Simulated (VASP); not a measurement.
A run of VASP 6.6.1 is set up as follows.

File INCAR:

```
SYSTEM = CuSi32Ni32
PREC     = Accurate       ! precision mode
ENCUT    = 520            ! plane-wave cutoff, eV
EDIFF    = 1E-6           ! SCF threshold, eV
ISMEAR   = 1              ! smearing method
SIGMA    = 0.1            ! smearing width, eV
LREAL    = Auto         
LASPH    = .TRUE.         ! aspherical terms in the spheres
NELM     = 80             ! most SCF steps
ALGO     = Normal         ! electronic algorithm
ISIF     = 2              ! what is computed and relaxed
LWAVE    = .FALSE.        ! write WAVECAR
LCHARG   = .FALSE.        ! write CHGCAR
GGA      = PE             ! functional
NBANDS   = 268            ! bands
LUSENCCL = .FALSE.
```

Contents of KPOINTS:

```
Automatic mesh
0
G
  2 2 2
  0 0 0
```

The input POSCAR:

```
CuSi32Ni32
1.0
   10.2768180000      0.0000000000      0.0000000000
    5.1384090000      6.7941234500      0.0000000000
    0.0000000000      0.0000000000     11.1970076300
Si Ni Cu
32 32 1
Direct
    0.2023027283      0.4027936819      0.3067893774
    0.4798954793      0.8476072068      0.3067900026
    0.0263290232      0.1252012870      0.2080021803
    0.2767688364      0.6240314930      0.2088407972
    0.2254458507      0.8718508051      0.4608861734
    0.4738824109      0.3698513897      0.4596085999
    0.0312165626      0.6211885950      0.0394381262
    0.2684763805      0.1251996680      0.0220152569
    0.2239749615      0.3753019825      0.7922161253
    0.4740760106      0.8750994950      0.7922163933
    0.0237769949      0.1252008454      0.7051316978
    0.2771736649      0.6249751026      0.7066363855
    0.2222690773      0.8730798084      0.9546434506
    0.4755807759      0.3760981117      0.9552005637
    0.0242039760      0.6276715505      0.5459970380
    0.2775470821      0.1252008454      0.5461891429
    0.7255799549      0.3748237751      0.2936436331
    0.9752020296      0.8755807933      0.2936430972
    0.5556029179      0.1252015814      0.1945010731
    0.7755996569      0.6263716035      0.2088417796
    0.7185326915      0.8805514124      0.4596087785
    0.9720948843      0.3785533217      0.4608863520
    0.5272042194      0.6292140600      0.0394379476
    0.7786125821      0.1252020229      0.0429538870
    0.7232854672      0.3752857920      0.7930921630
    0.9733691484      0.8751180404      0.7930918057
    0.5269872249      0.1252020229      0.7060945443
    0.7769478055      0.6254274052      0.7066370107
    0.7264783124      0.8743049848      0.9551999385
    0.9701482893      0.3773225522      0.9546435399
    0.5266744672      0.6227309573      0.5459962342
    0.7774451001      0.1252020229      0.5459596172
    0.1820382053      0.1252030532      0.3545099844
    0.4432263742      0.6162232745      0.3473645039
    0.0527471829      0.3814729036      0.1546252407
    0.3090201786      0.8689276907      0.1546255979
    0.1891873497      0.6332510782      0.4113549041
    0.4404162461      0.1252006983      0.4078871026
    0.0584369203      0.8753922480      0.0945244511
    0.3094653140      0.3833002181      0.0893002875
    0.1889087245      0.1252012870      0.8372540512
    0.4428549923      0.6249085745      0.8424789293
    0.0577634803      0.3757023285      0.6573642033
    0.3082654331      0.8746995906      0.6573642033
    0.1933025465      0.6248517607      0.9042407878
    0.4446737160      0.1252008454      0.9027143085
    0.0577189951      0.8745744825      0.5953479912
    0.3063361222      0.3763901287      0.5942743115
    0.6956027749      0.1252004039      0.3468170362
    0.9342498495      0.6341804107      0.3473645932
    0.5584904799      0.3843615765      0.1548777189
    0.8176501426      0.8660416672      0.1548772723
    0.6972381708      0.6171515768      0.4113552614
    0.9407514592      0.1252024645      0.4076424837
    0.5675660796      0.8671019953      0.0892997516
    0.8086281540      0.3750111429      0.0945245404
    0.6928356422      0.1252020229      0.8442144823
    0.9425639197      0.6254936389      0.8424788400
    0.5580034960      0.3736389276      0.6575345167
    0.8064399497      0.8767644633      0.6575345167
    0.6929537344      0.6255507471      0.9042410557
    0.9413868486      0.1252017286      0.9049908989
    0.5575253127      0.8740125262      0.5942745794
    0.8070924657      0.3758283197      0.5953483484
    0.3407317724      0.1251993736      0.2059877135
```

Potentials or basis: VASP PAW PBE potentials, release 64 (Si, Ni, Cu).

Run with:

```sh
$ cat potpaw_PBE.64/Si/POTCAR potpaw_PBE.64/Ni/POTCAR potpaw_PBE.64/Cu/POTCAR > POTCAR
$ mpirun -np 1 vasp_std > vasp.out
```

(1) Predict the largest force.

(2) Estimate the pressure.

(3) What does it give for the band gap on the k mesh?

Results:

(1) 0.020 eV/Å.

(2) 3.4 GPa.

(3) zero (an odd number of electrons rules out a gap without spin polarisation).

Caveat: the k points lie up to 0.38 Å⁻¹ apart, too coarse for converged energies and pressures of a metal; an odd number of electrons without spin polarisation forces a metal; a magnetic or distorted state may lie lower.

A run of the PBE single point behind this (65 atoms in its input) took 10 min on one NVIDIA H100 GPU, with one MPI rank of AMD EPYC 7R13 (Zen 3). The host and GPU were shared with other jobs, which can slow a run.
